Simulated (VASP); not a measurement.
# MgB2 (P6/mmm) in VASP: electric field gradients with r2SCAN

Aim: the electric field gradients of MgB2 with r2SCAN.

Everything below comes from runs of VASP 6.6.1. Logs are shortened: lines on timing, memory, paths and dates and some standing lists are left out, and cuts for length are marked.

### 1 The cell of the first run

Symmetry: P6/mmm, No. 191, hexagonal system. Conventional cell: a = 3.085 Å, b = 3.085 Å, c = 3.523 Å, α = 90.00°, β = 90.00°, γ = 120.00°. Within 3.3 Å of Mg (site symmetry 6/mmm) lie 12 B at 2.51 Å and 6 Mg at 3.08 to 3.09 Å. B (site symmetry -6m2) has 3 B at 1.78 Å within 2.4 Å.

### 2 Electric field gradients, r2SCAN

POSCAR reads:

```
MgB2
1.0
    3.0850000000      0.0000000000      0.0000000000
   -1.5425000000      2.6716883707      0.0000000000
    0.0000000000      0.0000000000      3.5230000000
Mg B
1 2
Direct
    0.0000000000      0.0000000000      0.0000000000
    0.3333333333      0.6666666667      0.5000000000
    0.6666666667      0.3333333333      0.5000000000
```

INCAR.step1 reads:

```
  PREC = Accurate
  ENCUT = 580
  ISMEAR = -1
  SIGMA = 0.05
  LREAL = F
  LASPH = T
  NELM = 120
  NBANDS = 11
  GGA = PE
  ALGO = Normal
  EDIFF = 1E-5
  LWAVE = T
  LCHARG = F
  GGA_COMPAT = F
```

INCAR.step2 reads:

```
  PREC = Accurate
  ENCUT = 580
  EDIFF = 1E-8
  ISMEAR = -1
  SIGMA = 0.05
  LREAL = F
  LASPH = T
  NELM = 120
  ALGO = Normal
  ISIF = 2
  LWAVE = F
  LCHARG = F
  METAGGA = R2SCAN
  LMIXTAU = T
  LEFG = T
  NBANDS = 11
  ISTART = 1
  GGA_COMPAT = F
```

KPOINTS reads:

```
regular mesh
0
Gamma
  12 12 9
```

Potentials or basis: VASP PAW PBE potentials, release 64 (Mg, B).

On the command line:

```console
$ cat potpaw_PBE.64/Mg/POTCAR potpaw_PBE.64/B/POTCAR > POTCAR
$ cp INCAR.step1 INCAR
$ mpirun -np 1 vasp_std > vasp.out
$ cp INCAR.step2 INCAR
$ mpirun -np 1 vasp_std > vasp.out
```

OUTCAR:

```text
PREC = Accurate
   ENCUT = 580
   EDIFF = 1E-8
   ISMEAR = -1
   LREAL = F
   LASPH = T
   NELM = 120
   ISIF = 2
   METAGGA = R2SCAN
   ISTART = 1

 ion  position               nearest neighbor table
   1  0.000  0.000  0.000-   2 2.51   3 2.51   2 2.51   3 2.51   3 2.51   3 2.51   2 2.51   2 2.51
                             3 2.51   3 2.51   2 2.51   2 2.51
   2  0.333  0.667  0.500-   3 1.78   3 1.78   3 1.78   1 2.51   1 2.51   1 2.51   1 2.51   1 2.51
                             1 2.51
   3  0.667  0.333  0.500-   2 1.78   2 1.78   2 1.78   1 2.51   1 2.51   1 2.51   1 2.51   1 2.51
                             1 2.51

  LATTYP: Found a hexagonal cell.
 ALAT       =     3.0850000000
 C/A-ratio  =     1.1419773096

  Lattice vectors:

 A1 = (   3.0850000000,   0.0000000000,   0.0000000000)
 A2 = (  -1.5425000000,   2.6716883707,   0.0000000000)
 A3 = (   0.0000000000,   0.0000000000,   3.5230000000)

Analysis of symmetry for initial positions (statically):
=====================================================================
 Subroutine PRICEL returns:
 Original cell was already a primitive cell.

 Routine SETGRP: Setting up the symmetry group for a
 hexagonal supercell.

 Subroutine GETGRP returns: Found 24 space group operations
 (whereof 24 operations were pure point group operations)
 out of a pool of 24 trial point group operations.

The static configuration has the point symmetry D_6h.

Analysis of symmetry for dynamics (positions and initial velocities):
=====================================================================
 Subroutine PRICEL returns:
 Original cell was already a primitive cell.

 Routine SETGRP: Setting up the symmetry group for a
 hexagonal supercell.

 Subroutine GETGRP returns: Found 24 space group operations
 (whereof 24 operations were pure point group operations)
 out of a pool of 24 trial point group operations.

The dynamic configuration has the point symmetry D_6h.

 Subroutine INISYM returns: Found 24 space group operations
 (whereof 24 operations are pure point group operations),
 and found     1 'primitive' translations

----------------------------------------------------------------------------------------

                                     Primitive cell

  volume of cell :      29.0371

  direct lattice vectors                    reciprocal lattice vectors
     3.085000000  0.000000000  0.000000000     0.324149109  0.187147575  0.000000000
    -1.542500000  2.671688371  0.000000000     0.000000000  0.374295150  0.000000000
     0.000000000  0.000000000  3.523000000     0.000000000  0.000000000  0.283848992

  length of vectors
     3.085000000  3.085000000  3.523000000     0.374295150  0.374295150  0.283848992

  position of ions in fractional coordinates (direct lattice)
     0.000000000  0.000000000  0.000000000
     0.333333333  0.666666667  0.500000000
     0.666666667  0.333333333  0.500000000

  ion indices of the primitive-cell ions
   primitive index   ion index
                 1           1
                 2           2
                 3           3

----------------------------------------------------------------------------------------

 KPOINTS: regular mesh

Automatic generation of k-mesh.
 Grid dimensions read from file:
 generate k-points for:   12   12    9

 Generating k-lattice:

  Cartesian coordinates                     Fractional coordinates (reciprocal lattice)
     0.027012426  0.015595631  0.000000000     0.083333333  0.000000000  0.000000000
     0.000000000  0.031191263  0.000000000     0.000000000  0.083333333  0.000000000
     0.000000000  0.000000000  0.031538777     0.000000000  0.000000000  0.111111111

  Length of vectors
     0.031191263  0.031191263  0.031538777

  Shift w.r.t. Gamma in fractional coordinates (k-lattice)
[... 38 lines left out ...]
   dimension x,y,z NGXF=    48 NGYF=   48 NGZF=   56
   ions per type =               1   2
   NGX,Y,Z   is equivalent  to a cutoff of  12.93, 12.93, 13.21 a.u.
   NGXF,Y,Z  is equivalent  to a cutoff of  25.87, 25.87, 26.43 a.u.
 SYSTEM =  unknown system
   PREC   = accura    normal or accurate (medium, high low for compatibility)
   ISTART =      1    job   : 0-new  1-cont  2-samecut
   ICHARG =      0    charge: 1-file 2-atom 10-const
   ISPIN  =      1    spin polarized calculation?
   LNONCOLLINEAR =      F non collinear calculations
   LSORBIT =      F    spin-orbit coupling
   LASPH  =      T    aspherical Exc in radial PAW
   ENCUT  =  580.0 eV  42.63 Ry    6.53 a.u.   6.06  6.06  6.92*2*pi/ulx,y,z
   NELM   =    120;   NELMIN=  2; NELMDL=  0     # of ELM steps
   EDIFF  = 0.1E-07   stopping-criterion for ELM
   LREAL  =      F    real-space projection
   EDIFFG = 0.1E-06   stopping-criterion for IOM
   NSW    =      0    number of steps for IOM
   IBRION =     -1    ionic relax: 0-MD 1-quasi-New 2-CG
   NFREE  =      0    steps in history (QN), initial steepest desc. (CG)
   ISIF   =      2    stress and relaxation
   ISYM   =      2    0-nonsym 1-usesym 2-fastsym
   POTIM  = 0.5000    time-step for ionic-motion
   TEBEG  =    0.0;   TEEND  =   0.0 temperature during run
   PSTRESS=    0.0 pullay stress
   NELECT =       8.0000    total number of electrons
   NUPDOWN=      -1.0000    fix difference up-down
   EMIN   =  10.00;   EMAX   =-10.00  energy-range for DOS
   EFERMI =   0.00;   METHOD = LEGACY
   ISMEAR =    -1;   SIGMA  =   0.05  broadening in eV -4-tet -1-fermi 0-gaus
   EFERMI_NEDOS =   21; number of points for ismear=-14 and -15
   IALGO  =     38    algorithm
   IMIX   =      4    mixing-type and parameters
     AMIX     =   0.40;   BMIX     =  1.00
     AMIX_MAG =   1.60;   BMIX_MAG =  1.00
  volume/ion in A,a.u.               =       9.68        65.32
  Fermi-wavevector in a.u.,A,eV,Ry     =   1.065255  2.013040 15.439462  1.134768
  Thomas-Fermi vector in A             =   2.200801
   LORBIT       =      0    0 simple, 1 ext, 2 COOP (PROOUT), +10 PAW based schemes
   METAGGA = R2SCAN    functional components
   LHFCALC =     F    Hartree Fock is set to
   AEXX    =    0.0000 exact exchange contribution
   IVDW    =     0    specifies the selected vdW correction
   LEPSILON=     F    determine dielectric tensor
   LRPA    =     F    only Hartree local field effects (RPA)
 non-spin polarized calculation
  energy-cutoff  :      580.00
  volume of cell :       29.04
 maximum number of plane-waves:       942
   NGX = 13   NGY = 13   NGZ = 13

 number of electron       8.0000000 magnetization

 Free energy of the ion-electron system (eV)
  ---------------------------------------------------
  ext. energy  EPLUGINS =         0.00000000
  ---------------------------------------------------
  free energy    TOTEN  =       -19.40549954 eV

  energy without entropy =      -19.40096753  energy(sigma->0) =      -19.40323354

 E-fermi :   5.2377     XC(G=0): -11.5319

 val. band max:        5.2212455499   @ k =   0.4167   0.1667   0.1111
 cond. band min:       5.2992481885   @ k =   0.2500   0.2500   0.0000
 fundamental gap:      0.0780026386
 Fermi energy:         5.2377305832

 k-point     1 :       0.0000    0.0000    0.0000
  band No.  band energies     occupation
      1      -7.9508      2.00000
      2       2.1460      2.00000
      3       5.6466      0.00056
      4       5.6466      0.00056
      5       7.2392      0.00000
      6      11.8829      0.00000
      7      11.8829      0.00000
      8      13.7426      0.00000
      9      16.0635      0.00000
     10      19.0870      0.00000
     11      22.5386      0.00000
[... 309 lines left out ...]
 k-point    24 :       0.3333   -0.0000    0.1111
  band No.  band energies     occupation
      1      -5.8508      2.00000
      2      -0.1087      2.00000
      3       3.3015      2.00000
      4       3.4490      2.00000
      5       9.3476      0.00000
      6      10.2586      0.00000
      7      11.1524      0.00000
      8      15.4859      0.00000
      9      17.9292      0.00000
     10      18.8261      0.00000
     11      18.9096      0.00000

 [... further k-points ...]
[... 5 lines left out ...]
  --------------------------------------------------------------------------------------
  -------------------------------------------------------------------------------------
  Total       -0.4938991     -0.4938991     -0.4542961      0.0000000      0.0000000      0.0000000
  in kB      -27.2518004    -27.2518004    -25.0666338      0.0000000      0.0000000      0.0000000
  external PRESSURE =     -26.5234115 kB  Pullay stress =       0.0000000 kB

 VOLUME and BASIS-vectors are now :
 -----------------------------------------------------------------------------
  energy-cutoff  :      580.00
  volume of cell :       29.04
      direct lattice vectors                 reciprocal lattice vectors
     3.085000000  0.000000000  0.000000000     0.324149109  0.187147575  0.000000000
    -1.542500000  2.671688371  0.000000000     0.000000000  0.374295150  0.000000000
     0.000000000  0.000000000  3.523000000     0.000000000  0.000000000  0.283848992

 POSITION                                       TOTAL-FORCE (eV/Angst)
 -----------------------------------------------------------------------------------
      0.00000      0.00000      0.00000         0.000000      0.000000      0.000000
     -0.00000      1.78113      1.76150        -0.000000      0.000000      0.000000
      1.54250      0.89056      1.76150         0.000000     -0.000000      0.000000
 -----------------------------------------------------------------------------------
    total drift:                                0.000000     -0.000000      0.000000

  FREE ENERGIE OF THE ION-ELECTRON SYSTEM (eV)
  ---------------------------------------------------
  free  energy   TOTEN  =       -19.4054995425 eV

  energy  without entropy=      -19.4009675294  energy(sigma->0) =      -19.40323354

 Electric field gradients (V/A^2)
---------------------------------------------------------------------
 ion       V_xx      V_yy      V_zz      V_xy      V_xz      V_yz
---------------------------------------------------------------------
   1      -0.017    -0.017     0.034    -0.000    -0.000    -0.000
   2      -9.640    -9.640    19.281    -0.000     0.000     0.000
   3      -9.640    -9.640    19.281    -0.000     0.000     0.000
---------------------------------------------------------------------

 Electric field gradients after diagonalization (V/A^2)
 (convention: |V_zz| > |V_xx| > |V_yy|)
----------------------------------------------------------------------
 ion       V_xx      V_yy      V_zz     asymmetry (V_yy - V_xx)/ V_zz
----------------------------------------------------------------------
   1      -0.017    -0.017     0.034       0.000
   2      -9.640    -9.640    19.281       0.000
   3      -9.640    -9.640    19.281       0.000
----------------------------------------------------------------------

           NMR quadrupolar parameters

 Cq : quadrupolar parameter    Cq=e*Q*V_zz/h
 eta: asymmetry parameters     (V_yy - V_xx)/ V_zz
 Q  : nuclear electric quadrupole moment in mb (millibarn)
----------------------------------------------------------------------
 ion       Cq(MHz)       eta       Q (mb)
----------------------------------------------------------------------
   1       0.000       0.000       1.000
   2       0.047       0.000       1.000
   3       0.047       0.000       1.000
----------------------------------------------------------------------
```

Run time: 79 s. Hardware: 1 thread of Intel Xeon 8481C, shared host; peak memory 0.18 GiB.

What came out:

| Quantity | Value |
| --- | --- |
| Free energy | -19.4055 eV |
| Pressure | -2.7 GPa |
| Band gap on the k mesh | zero (bands 4 and 5 overlap by 3.90 eV) |
| Largest electric field gradient by atom | Mg +0.0; B +19.3 V/Å² |

Stress tensor (GPa, compression positive):
```
-2.73  0.00  0.00
 0.00 -2.73  0.00
 0.00  0.00 -2.51
```

Electric field gradients, principal values (V/Å²):
| atom | least | middle | greatest (by size) |
| --- | --- | --- | --- |
| 1 Mg | -0.017 | -0.017 | 0.034 |
| 2 B | -9.640 | -9.640 | 19.281 |
| 3 B | -9.640 | -9.640 | 19.281 |

Caveat: without QUAD_EFG the Cq values of the log hold for a quadrupole moment of 1 mb, not for the nuclei; the PAW data sets were made with another functional, which shifts forces and pressure a little.

The gap in the log of VASP goes by the Fermi energy; the results here count the filled bands.